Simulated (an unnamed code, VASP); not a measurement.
**Two plane-wave programs on BeZn3Te4**

```
CELL_PARAMETERS angstrom
6.04827 0.00000 0.00000
0.00000 6.04827 0.00000
0.00000 0.00000 6.04827
ATOMIC_POSITIONS crystal
Be 0.50000 0.50000 0.50000
Zn 0.00000 0.00000 0.50000
Zn 0.00000 0.50000 0.00000
Zn 0.50000 0.00000 0.00000
Te 0.26230 0.26230 0.26230
Te 0.26230 0.73770 0.73770
Te 0.73770 0.26230 0.73770
Te 0.73770 0.73770 0.26230
```

Alike in both runs: functional PBE; k mesh 6 × 6 × 6; occupations gaussian, width 0.02 eV; no spin polarisation.

The unnamed code relaxed the structure, and its values are those at the end. VASP's run is a single point on that final structure, the one shown.

|  | VASP | unnamed code |
| --- | --- | --- |
| version | VASP 6.6.1 | unnamed code |
| potentials or method | VASP PAW PBE potentials, release 64 (Be, Zn, Te) | scalar-relativistic, plane waves, PAW |
| plane-wave cutoff (eV) | 520 | 420 |
| valence electrons in the cell | 62 | 102 |

```csv
,VASP,unnamed code,unnamed code less VASP
gap on the k mesh at the Fermi level (eV),1.62,1.62,0.000
least direct gap on the mesh (eV),1.62,1.62,0.000
pressure (GPa),0.1,0.0,-0.09
rms of the force components (eV/Å),0.006,0.006,0.0000
```

The functional is the same, so the differences come from potentials, cutoffs and numerics. VASP's potentials hold 62 valence electrons a cell and the unnamed code's 102, so a difference there can come from the potentials and not from the codes.

Spin-orbit coupling is off throughout.

How long it took:

|  | unnamed code | VASP |
| --- | --- | --- |
| wall time | 15 s | not given |
| run on | 4 threads | 1 core |
| processor | Intel Xeon 6975P-C (Granite Rapids) | Intel Xeon Platinum 8488C (Sapphire Rapids) |
| launch command | `dft run input.yaml --threads 4 --pin off --max-ram 8192MiB --backend cpu --events-out ev --progress --plain --runs-dir out` | `mpirun -np 1 vasp_std > vasp.out` |

Each run was timed once on a shared host, so it is rough. The unnamed code's time covers its whole relaxation, of 2 steps. The unnamed code was a development build.
